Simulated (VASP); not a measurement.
A run of VASP 6.6.1:

INCAR

```
PREC     = Accurate       # precision mode
ENCUT    = 600            # plane-wave cutoff, eV
EDIFF    = 1E-6           # SCF threshold, eV
ISMEAR   = 0              # smearing method
SIGMA    = 0.02           # smearing width, eV
LREAL    = False          # projectors in reciprocal space
LASPH    = True           # aspherical terms in the spheres
NELM     = 120            # most SCF steps
ALGO     = Normal         # electronic algorithm
ISIF     = 2              # what is computed and relaxed
LWAVE    = False          # write WAVECAR
LCHARG   = False          # write CHGCAR
GGA      = PE             # functional
NBANDS   = 11             # bands
GGA_COMPAT= False
```

File KPOINTS:

```
Automatic mesh
0
Gamma
  8 8 8
```

The input POSCAR:

```
MgSe
1.0
    0.0000000000      2.9974986268      2.9974986268
    2.9974986268      0.0000000000      2.9974986268
    2.9974986268      2.9974986268      0.0000000000
Mg Se
1 1
Direct
    0.0000000000      0.0000000000      0.0000000000
    0.2500000000      0.2500000000      0.2500000000
```

Potentials or basis: VASP PAW PBE potentials, release 64 (Mg, Se).

Command:

```bash
$ cat potpaw_PBE.64/Mg/POTCAR potpaw_PBE.64/Se/POTCAR > POTCAR
$ mpirun -np 1 vasp_std > vasp.out
```

Hardware: 1 thread of AMD EPYC 9R45 96-Core Processor (Zen 5) (shared host).

Problem. How long does it take, and how much memory?

Solution. Run time: 10 s on 1 thread of AMD EPYC 9R45 96-Core Processor (Zen 5), on a shared host, peak memory 0.18 GiB. Counts: scf iterations 13, k points 29.
